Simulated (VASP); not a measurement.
# GaSiTe3 in VASP: a series of runs

Runs on GaSiTe3. Level: PBE. Tasks: single point.

Program: VASP 6.6.1. These are calculated values, not measurements. Logs are shortened: lines on timing, memory, paths and dates and some standing lists are left out, and cuts for length are marked.

**1. The cell of the first run**

The typed cell holds 5 atoms: a = 6.857 Å, b = 6.857 Å, c = 6.914 Å, α = 90.00°, β = 90.00°, γ = 60.00°.

**2. Single point, PBE**

Input file INCAR:

```
SYSTEM = GaSiTe3
PREC     = Accurate       ! precision mode
ENCUT    = 500            ! plane-wave cutoff, eV
EDIFF    = 1E-6           ! SCF threshold, eV
ISMEAR   = -1             ! smearing method
SIGMA    = 0.1            ! smearing width, eV
LREAL    = .FALSE.        ! projectors in reciprocal space
LASPH    = .TRUE.         ! aspherical terms in the spheres
NELM     = 120            ! most SCF steps
ALGO     = Normal         ! electronic algorithm
ISIF     = 2              ! what is computed and relaxed
LWAVE    = .FALSE.        ! write WAVECAR
LCHARG   = .FALSE.        ! write CHGCAR
GGA      = PE             ! functional
NBANDS   = 26             ! bands
GGA_COMPAT= .FALSE.
```

Input file KPOINTS:

```
Automatic mesh
0
G
  3 3 3
  0 0 0
```

Input file POSCAR:

```
GaSiTe3
1.0
    3.4282730000      5.9379420000      0.0000000000
   -3.4282730000      5.9379420000      0.0000000000
    0.0000000000      0.0000000000      6.9140000000
Ga Si Te
1 1 3
Direct
    0.3333000000      0.3334000000      0.4999000000
    0.0000000000      0.0000000000      0.3382000000
    0.0000000000      0.6601000000      0.2340300000
    0.3399000000      0.0000000000      0.2340300000
    0.6601000000      0.3399000000      0.2340300000
```

Potentials or basis: VASP PAW PBE potentials, release 64 (Ga_d, Si, Te).

The run is started by

```sh
cat potpaw_PBE.64/Ga_d/POTCAR potpaw_PBE.64/Si/POTCAR potpaw_PBE.64/Te/POTCAR > POTCAR
mpirun -np 1 vasp_std > vasp.out
```

OUTCAR:

```text
SYSTEM = GaSiTe3
   PREC = Accurate
   ENCUT = 500
   EDIFF = 1E-6
   ISMEAR = -1
   LREAL = .FALSE.
   LASPH = .TRUE.
   NELM = 120
   ISIF = 2
   GGA = PE

 ion  position               nearest neighbor table
   1  0.333  0.333  0.500-   3 2.92   5 2.92   4 2.92
   2  0.000  0.000  0.338-   3 2.44   4 2.44   5 2.44
   3  0.000  0.660  0.234-   2 2.44   1 2.92
   4  0.340  0.000  0.234-   2 2.44   1 2.92
   5  0.660  0.340  0.234-   2 2.44   1 2.92

  LATTYP: Found a hexagonal cell.
 ALAT       =     6.8565451182
 C/A-ratio  =     1.0083795674

  Lattice vectors:

 A1 = (   3.4282730000,  -5.9379420000,   0.0000000000)
 A2 = (   3.4282730000,   5.9379420000,   0.0000000000)
 A3 = (   0.0000000000,   0.0000000000,   6.9140000000)

Analysis of symmetry for initial positions (statically):
=====================================================================
 Subroutine PRICEL returns:
 Original cell was already a primitive cell.

 Routine SETGRP: Setting up the symmetry group for a
 hexagonal supercell.

 Subroutine GETGRP returns: Found  1 space group operations
 (whereof  1 operations were pure point group operations)
 out of a pool of 24 trial point group operations.

The static configuration has the point symmetry C_1 .

Analysis of symmetry for dynamics (positions and initial velocities):
=====================================================================
 Subroutine PRICEL returns:
 Original cell was already a primitive cell.

 Routine SETGRP: Setting up the symmetry group for a
 hexagonal supercell.

 Subroutine GETGRP returns: Found  1 space group operations
 (whereof  1 operations were pure point group operations)
 out of a pool of 24 trial point group operations.

The dynamic configuration has the point symmetry C_1 .

 Subroutine INISYM returns: Found  1 space group operations
 (whereof  1 operations are pure point group operations),
 and found     1 'primitive' translations

----------------------------------------------------------------------------------------

                                     Primitive cell

  volume of cell :     281.4950

  direct lattice vectors                    reciprocal lattice vectors
     3.428273000  5.937942000  0.000000000     0.145846028  0.084204258  0.000000000
    -3.428273000  5.937942000  0.000000000    -0.145846028  0.084204258  0.000000000
     0.000000000  0.000000000  6.914000000     0.000000000  0.000000000  0.144634076

  length of vectors
     6.856545118  6.856545118  6.914000000     0.168408494  0.168408494  0.144634076

[... 78 lines left out ...]
   NSW    =      0    number of steps for IOM
   IBRION =     -1    ionic relax: 0-MD 1-quasi-New 2-CG
   NFREE  =      0    steps in history (QN), initial steepest desc. (CG)
   ISIF   =      2    stress and relaxation
   ISYM   =      2    0-nonsym 1-usesym 2-fastsym
   POTIM  = 0.5000    time-step for ionic-motion
   TEBEG  =    0.0;   TEEND  =   0.0 temperature during run
   PSTRESS=    0.0 pullay stress
   NELECT =      35.0000    total number of electrons
   NUPDOWN=      -1.0000    fix difference up-down
   EMIN   =  10.00;   EMAX   =-10.00  energy-range for DOS
   EFERMI =   0.00;   METHOD = LEGACY
   ISMEAR =    -1;   SIGMA  =   0.10  broadening in eV -4-tet -1-fermi 0-gaus
   EFERMI_NEDOS =   21; number of points for ismear=-14 and -15
   IALGO  =     38    algorithm
   IMIX   =      4    mixing-type and parameters
     AMIX     =   0.40;   BMIX     =  1.00
     AMIX_MAG =   1.60;   BMIX_MAG =  1.00
  volume/ion in A,a.u.               =      56.30       379.92
  Fermi-wavevector in a.u.,A,eV,Ry     =   0.817098  1.544091  9.083909  0.667649
  Thomas-Fermi vector in A             =   1.927484
   LORBIT       =      0    0 simple, 1 ext, 2 COOP (PROOUT), +10 PAW based schemes
   GGA     = PE    functional components
   LHFCALC =     F    Hartree Fock is set to
   AEXX    =    0.0000 exact exchange contribution
   IVDW    =     0    specifies the selected vdW correction
   LEPSILON=     F    determine dielectric tensor
   LRPA    =     F    only Hartree local field effects (RPA)
 non-spin polarized calculation
  energy-cutoff  :      500.00
  volume of cell :      281.50
 maximum number of plane-waves:      7177
 NGX is ok and might be reduce to    50
   NGX = 25   NGY = 25   NGZ = 25

 number of electron      34.9999995 magnetization

 Free energy of the ion-electron system (eV)
  ---------------------------------------------------
  ext. energy  EPLUGINS =         0.00000000
  ---------------------------------------------------
  free energy    TOTEN  =       -16.32875677 eV

  energy without entropy =      -16.17580270  energy(sigma->0) =      -16.25227973

 E-fermi :   0.2918     XC(G=0):  -6.0437

 val. band max:        0.2366959024   @ k =   0.3333   0.0000   0.3333
 cond. band min:       0.4650093577   @ k =   0.0000   0.0000   0.3333
 fundamental gap:      0.2283134553
 Fermi energy:         0.2917878629

 k-point     1 :       0.0000    0.0000    0.0000
  band No.  band energies     occupation
      1     -13.8432      2.00000
      2     -13.8432      2.00000
      3     -13.8187      2.00000
      4     -13.8187      2.00000
      5     -13.8109      2.00000
      6     -11.6654      2.00000
[... 395 lines left out ...]
     25       4.6795      0.00000
     26       5.4707      0.00000

------------------------ aborting loop because EDIFF is reached ----------------------------------------

  FORCE on cell =-STRESS in cart. coord.  units (eV):
  Direction    XX          YY          ZZ          XY          YZ          ZX
  --------------------------------------------------------------------------------------
  -------------------------------------------------------------------------------------
  Total        1.4237957      1.4225928     -1.2324229      0.0001176     -0.0006035      0.0013316
  in kB        8.1037783      8.0969313     -7.0145466      0.0006694     -0.0034352      0.0075793
  external PRESSURE =       3.0620543 kB  Pullay stress =       0.0000000 kB

 VOLUME and BASIS-vectors are now :
 -----------------------------------------------------------------------------
  energy-cutoff  :      500.00
  volume of cell :      281.50
      direct lattice vectors                 reciprocal lattice vectors
     3.428273000  5.937942000  0.000000000     0.145846028  0.084204258  0.000000000
    -3.428273000  5.937942000  0.000000000    -0.145846028  0.084204258  0.000000000
     0.000000000  0.000000000  6.914000000     0.000000000  0.000000000  0.144634076

 POSITION                                       TOTAL-FORCE (eV/Angst)
 -----------------------------------------------------------------------------------
     -0.00034      3.95883      3.45631         0.000759     -0.000441     -0.224926
      0.00000      0.00000      2.33831        -0.000082      0.000283     -0.788892
     -2.26300      3.91964      1.61808         0.206728     -0.401127      0.337576
      1.16527      2.01831      1.61808         0.243443      0.380052      0.338362
      1.09773      5.93794      1.61808        -0.450848      0.021233      0.337881
 -----------------------------------------------------------------------------------
    total drift:                                0.000007     -0.000013     -0.000047

  FREE ENERGIE OF THE ION-ELECTRON SYSTEM (eV)
  ---------------------------------------------------
  free  energy   TOTEN  =       -16.3287567680 eV

  energy  without entropy=      -16.1758026977  energy(sigma->0) =      -16.25227973
```

stdout:

```text
POSCAR found type information on POSCAR GaSiTe
 POSCAR found :  3 types and       5 ions
 scaLAPACK will be used
 LDA part: xc-table for (Slater+PW92), standard interpolation
 POSCAR, INCAR and KPOINTS ok, starting setup
 FFT: planning ... GRIDC
 FFT: planning ... GRID_SOFT
 FFT: planning ... GRID
 WAVECAR not read
 entering main loop
```

Wall time 94 s (1 thread of Intel Xeon Platinum 8488C (Sapphire Rapids), shared host); peak memory 0.39 GiB.

What came out:

```
Free energy   : -16.3288 eV
Pressure      : 0.3 GPa
Largest force : 0.789 eV/Å
```

Forces on the atoms (eV/Å):
```
Ga   0.001  0.000 -0.225
Si   0.000  0.000 -0.789
Te   0.207 -0.401  0.338
Te   0.243  0.380  0.338
Te  -0.451  0.021  0.338
```

Caveat: spin-orbit coupling is left out, which moves the levels of the heavy elements.

**3. Single point, PBE**

Input file INCAR:

```
  PREC = Accurate
  ENCUT = 500
  EDIFF = 1E-6
  ISMEAR = -1
  SIGMA = 0.1
  LREAL = F
  LASPH = T
  NELM = 120
  ALGO = Normal
  ISIF = 2
  LWAVE = F
  LCHARG = F
  GGA = PE
  NBANDS = 26
  GGA_COMPAT = F
```

Input file KPOINTS:

```
Automatic mesh
0
Gamma
  3 3 3
```

POSCAR is that of step 2.

Potentials or basis: VASP PAW PBE potentials, release 64 (Ga_d, Si, Te).

The run is started by

```sh
cat potpaw_PBE.64/Ga_d/POTCAR potpaw_PBE.64/Si/POTCAR potpaw_PBE.64/Te/POTCAR > POTCAR
mpirun -np 1 vasp_std > vasp.out
```

OUTCAR:

```text
PREC = Accurate
   ENCUT = 500
   EDIFF = 1E-6
   ISMEAR = -1
   LREAL = F
   LASPH = T
   NELM = 120
   ISIF = 2
   GGA = PE

 ion  position               nearest neighbor table
   1  0.333  0.333  0.500-   3 2.92   5 2.92   4 2.92
   2  0.000  0.000  0.338-   3 2.44   4 2.44   5 2.44
   3  0.000  0.660  0.234-   2 2.44   1 2.92
   4  0.340  0.000  0.234-   2 2.44   1 2.92
   5  0.660  0.340  0.234-   2 2.44   1 2.92

  LATTYP: Found a hexagonal cell.
 ALAT       =     6.8565451182
 C/A-ratio  =     1.0083795674

  Lattice vectors:

 A1 = (   3.4282730000,  -5.9379420000,   0.0000000000)
 A2 = (   3.4282730000,   5.9379420000,   0.0000000000)
 A3 = (   0.0000000000,   0.0000000000,   6.9140000000)

Analysis of symmetry for initial positions (statically):
=====================================================================
 Subroutine PRICEL returns:
 Original cell was already a primitive cell.

 Routine SETGRP: Setting up the symmetry group for a
 hexagonal supercell.

[... 160 lines left out ...]

 E-fermi :   0.2918     XC(G=0):  -6.0437

 val. band max:        0.2366959024   @ k =   0.3333   0.0000   0.3333
 cond. band min:       0.4650093577   @ k =   0.0000   0.0000   0.3333
 fundamental gap:      0.2283134553
 Fermi energy:         0.2917878629

 k-point     1 :       0.0000    0.0000    0.0000
  band No.  band energies     occupation
      1     -13.8432      2.00000
      2     -13.8432      2.00000
      3     -13.8187      2.00000
      4     -13.8187      2.00000
      5     -13.8109      2.00000
      6     -11.6654      2.00000
[... 395 lines left out ...]
     25       4.6795      0.00000
     26       5.4707      0.00000

------------------------ aborting loop because EDIFF is reached ----------------------------------------

  FORCE on cell =-STRESS in cart. coord.  units (eV):
  Direction    XX          YY          ZZ          XY          YZ          ZX
  --------------------------------------------------------------------------------------
  -------------------------------------------------------------------------------------
  Total        1.4237957      1.4225928     -1.2324229      0.0001176     -0.0006035      0.0013316
  in kB        8.1037783      8.0969313     -7.0145466      0.0006694     -0.0034352      0.0075793
  external PRESSURE =       3.0620543 kB  Pullay stress =       0.0000000 kB

 VOLUME and BASIS-vectors are now :
 -----------------------------------------------------------------------------
  energy-cutoff  :      500.00
  volume of cell :      281.50
      direct lattice vectors                 reciprocal lattice vectors
     3.428273000  5.937942000  0.000000000     0.145846028  0.084204258  0.000000000
    -3.428273000  5.937942000  0.000000000    -0.145846028  0.084204258  0.000000000
     0.000000000  0.000000000  6.914000000     0.000000000  0.000000000  0.144634076

 POSITION                                       TOTAL-FORCE (eV/Angst)
 -----------------------------------------------------------------------------------
     -0.00034      3.95883      3.45631         0.000759     -0.000441     -0.224926
      0.00000      0.00000      2.33831        -0.000082      0.000283     -0.788892
     -2.26300      3.91964      1.61808         0.206728     -0.401127      0.337576
      1.16527      2.01831      1.61808         0.243443      0.380052      0.338362
      1.09773      5.93794      1.61808        -0.450848      0.021233      0.337881
 -----------------------------------------------------------------------------------
    total drift:                                0.000007     -0.000013     -0.000047

  FREE ENERGIE OF THE ION-ELECTRON SYSTEM (eV)
  ---------------------------------------------------
  free  energy   TOTEN  =       -16.3287567680 eV

  energy  without entropy=      -16.1758026977  energy(sigma->0) =      -16.25227973
```

Run time: 100 s. Hardware: 1 thread of Intel Xeon Platinum 8488C (Sapphire Rapids), shared host; peak memory 0.39 GiB.

Results:

| Quantity | Value |
| --- | --- |
| Free energy | -16.3288 eV |
| Pressure | 0.3 GPa |
| Largest force | 0.789 eV/Å |

Forces on the atoms (eV/Å):
```
Ga   0.001  0.000 -0.225
Si   0.000  0.000 -0.789
Te   0.207 -0.401  0.338
Te   0.243  0.380  0.338
Te  -0.451  0.021  0.338
```

Levels at points of the mesh, in eV from the Fermi level:
| k point | band 14 | band 15 | band 16 | band 17 | band 18 | band 19 | band 20 | band 21 | band 22 | band 23 |
| --- | --- | --- | --- | --- | --- | --- | --- | --- | --- | --- |
| (0.00, 0.00, 0.00) | -1.35 | -1.35 | -0.99 | 0.18 | 0.18 | 0.26 | 2.98 | 3.29 | 3.29 | 4.32 |

Caveat: spin-orbit coupling is left out, which moves the levels of the heavy elements.

**4. Single point, PBE**

Input file INCAR:

```
ALGO     = Normal         # electronic algorithm
EDIFF    = 1E-6           # SCF threshold, eV
ENCUT    = 500            # plane-wave cutoff, eV
GGA      = PE             # functional
GGA_COMPAT= False        
ISIF     = 2              # what is computed and relaxed
ISMEAR   = -1             # smearing method
ISYM     = 0            
LASPH    = True           # aspherical terms in the spheres
LCHARG   = False          # write CHGCAR
LREAL    = False          # projectors in reciprocal space
LWAVE    = False          # write WAVECAR
NBANDS   = 26             # bands
NELM     = 120            # most SCF steps
PREC     = Accurate       # precision mode
SIGMA    = 0.1            # smearing width, eV
```

Input file KPOINTS:

```
k-points
0
Gamma
  3 3 3
```

POSCAR is that of step 3.

Potentials or basis: VASP PAW PBE potentials, release 64 (Ga_d, Si, Te).

The run is started by

```sh
cat potpaw_PBE.64/Ga_d/POTCAR potpaw_PBE.64/Si/POTCAR potpaw_PBE.64/Te/POTCAR > POTCAR
mpirun -np 1 vasp_std > vasp.out
```

OUTCAR:

```text
EDIFF = 1E-6
   ENCUT = 500
   GGA = PE
   ISIF = 2
   ISMEAR = -1
   ISYM = 0
   LASPH = True
   LREAL = False
   NELM = 120
   PREC = Accurate

 ion  position               nearest neighbor table
   1  0.333  0.333  0.500-   3 2.92   5 2.92   4 2.92
   2  0.000  0.000  0.338-   3 2.44   4 2.44   5 2.44
   3  0.000  0.660  0.234-   2 2.44   1 2.92
   4  0.340  0.000  0.234-   2 2.44   1 2.92
   5  0.660  0.340  0.234-   2 2.44   1 2.92

IMPORTANT INFORMATION: All symmetrisations will be switched off!
[... 556 lines left out ...]
  --------------------------------------------------------------------------------------
  -------------------------------------------------------------------------------------
  Total        1.4237957      1.4225928     -1.2324229      0.0001176     -0.0006036      0.0013316
  in kB        8.1037783      8.0969313     -7.0145467      0.0006695     -0.0034353      0.0075792
  external PRESSURE =       3.0620543 kB  Pullay stress =       0.0000000 kB

 VOLUME and BASIS-vectors are now :
 -----------------------------------------------------------------------------
  energy-cutoff  :      500.00
  volume of cell :      281.50
      direct lattice vectors                 reciprocal lattice vectors
     3.428273000  5.937942000  0.000000000     0.145846028  0.084204258  0.000000000
    -3.428273000  5.937942000  0.000000000    -0.145846028  0.084204258  0.000000000
     0.000000000  0.000000000  6.914000000     0.000000000  0.000000000  0.144634076

 POSITION                                       TOTAL-FORCE (eV/Angst)
 -----------------------------------------------------------------------------------
     -0.00034      3.95883      3.45631         0.000759     -0.000441     -0.224926
      0.00000      0.00000      2.33831        -0.000082      0.000283     -0.788892
     -2.26300      3.91964      1.61808         0.206728     -0.401127      0.337576
      1.16527      2.01831      1.61808         0.243443      0.380052      0.338362
      1.09773      5.93794      1.61808        -0.450848      0.021233      0.337881
 -----------------------------------------------------------------------------------
    total drift:                                0.000007     -0.000013     -0.000047

  FREE ENERGIE OF THE ION-ELECTRON SYSTEM (eV)
  ---------------------------------------------------
  free  energy   TOTEN  =       -16.3287567681 eV

  energy  without entropy=      -16.1758026978  energy(sigma->0) =      -16.25227973
```

OSZICAR:

```text
N       E                     dE             d eps       ncg     rms          rms(c)
DAV:   1     0.195036116621E+03    0.19504E+03   -0.12734E+04   728   0.108E+03
DAV:   2     0.552857891848E+01   -0.18951E+03   -0.18033E+03   884   0.224E+02
DAV:   3    -0.157022320938E+02   -0.21231E+02   -0.20966E+02   964   0.810E+01
DAV:   4    -0.165665207842E+02   -0.86429E+00   -0.86238E+00   972   0.170E+01
DAV:   5    -0.165915276090E+02   -0.25007E-01   -0.25002E-01  1092   0.272E+00    0.102E+01
DAV:   6    -0.163841334561E+02    0.20739E+00   -0.26470E-01   886   0.266E+00    0.555E+00
DAV:   7    -0.163252061226E+02    0.58927E-01   -0.23378E-01   878   0.181E+00    0.727E-01
DAV:   8    -0.163270757005E+02   -0.18696E-02   -0.25676E-02   852   0.725E-01    0.581E-01
DAV:   9    -0.163279594431E+02   -0.88374E-03   -0.28069E-03   908   0.265E-01    0.171E-01
DAV:  10    -0.163285705858E+02   -0.61114E-03   -0.72040E-04   740   0.145E-01    0.121E-01
DAV:  11    -0.163287509210E+02   -0.18034E-03   -0.48725E-04   728   0.123E-01    0.748E-02
DAV:  12    -0.163287606487E+02   -0.97277E-05   -0.46248E-05   824   0.407E-02    0.385E-02
DAV:  13    -0.163287563852E+02    0.42635E-05   -0.16759E-05   738   0.266E-02    0.112E-02
DAV:  14    -0.163287567681E+02   -0.38286E-06   -0.78295E-07   718   0.537E-03
   1 F= -.16328757E+02 E0= -.16252280E+02  d E =-.152954E+00
```

stdout:

```text
POSCAR found type information on POSCAR GaSiTe
 POSCAR found :  3 types and       5 ions
 scaLAPACK will be used
 LDA part: xc-table for (Slater+PW92), standard interpolation
 POSCAR, INCAR and KPOINTS ok, starting setup
 FFT: planning ... GRIDC
 FFT: planning ... GRID_SOFT
 FFT: planning ... GRID
 WAVECAR not read
 entering main loop
```

Wall time 1.7 min (1 thread of Intel Xeon Platinum 8488C (Sapphire Rapids), shared host); peak memory 0.39 GiB.

What came out:

* Free energy: -16.3288 eV
* Pressure: 0.3 GPa
* Largest force: 0.789 eV/Å

Forces on the atoms (eV/Å):
```
Ga   0.001  0.000 -0.225
Si   0.000  0.000 -0.789
Te   0.207 -0.401  0.338
Te   0.243  0.380  0.338
Te  -0.451  0.021  0.338
```

Caveat: spin-orbit coupling is left out, which moves the levels of the heavy elements.
